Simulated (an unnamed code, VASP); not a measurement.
**Two plane-wave programs on Au**

File INCAR:

```
SYSTEM = Au
  PREC = Accurate
  ENCUT = 520
  EDIFF = 1E-6
  ISMEAR = 1
  SIGMA = 1.0
  LREAL = .FALSE.
  LASPH = .TRUE.
  NELM = 100
  ALGO = Normal
  ISIF = 2
  LWAVE = .FALSE.
  LCHARG = .TRUE.
  LELF = .TRUE.
  LVHAR = .TRUE.
  NBANDS = 12
```

KPOINTS

```
regular mesh
0
G
  13 13 13
  0 0 0
```

The input POSCAR:

```
Au
1.0
    0.0000000000      2.0229622709      2.0229622709
    2.0229622709      0.0000000000      2.0229622709
    2.0229622709      2.0229622709      0.0000000000
Au
1
Direct
    0.0000000000      0.0000000000      0.0000000000
```

Input for the unnamed code:

```yaml
crystal:
  lattice:
    - [0.0, 2.0229622709, 2.0229622709]
    - [2.0229622709, 0.0, 2.0229622709]
    - [2.0229622709, 2.0229622709, 0.0]
  atoms:
    - { symbol: Au, position: [0.0, 0.0, 0.0] }
hamiltonian:
  xc: lda
  pseudopotentials:
    kind: paw
    paw:
      Au: "pseudopotentials/Au.paw"
basis:
  ecutwfc: 420
  fft_grid_basis: typed
kpoints:
  mp_grid: { grid: [13, 13, 13], shift: [0, 0, 0] }
magnetization:
  spin_polarized: false
scf:
  occupations: { method: cold, width: 1.0 }
  lower_state_search: "off"
output:
  stress: true
```

Alike in both runs: task single point; functional LDA; k mesh 13 × 13 × 13; no spin polarisation.

|  | VASP | unnamed code |
| --- | --- | --- |
| version | VASP 6.6.1 | unnamed code |
| potentials or method | VASP PAW LDA potentials, release 64 (Au), cutoff 520 eV | plane waves (420 eV) with PAW, scalar-relativistic |
| occupations | methfessel-paxton of order 1, width 1 eV | cold, width 1 eV |
| valence electrons in the cell | 11 | 19 |

The unnamed code gave:

- pressure (GPa): -1.1

Which values does VASP return?

Pressure (GPa): 0.6.

LDA's correlation is that of Perdew and Zunger in VASP and of Perdew and Wang (1992) in the unnamed code. VASP's potentials hold 11 valence electrons a cell and the unnamed code's 19, so a difference there can come from the potentials and not from the codes.

Neither program's run includes spin-orbit coupling.

Cost of the runs:

- unnamed code: 0.78 s of wall time on 2 threads of an Arm Neoverse V1, started by `dft run input.yaml --threads 2 --pin off --max-ram 5120MiB --backend cpu --events-out ev --progress --plain --runs-dir out`.

Each time is that of a single run on a shared host, so it is rough. A time includes anything else that the run computed. The unnamed code was a development build.
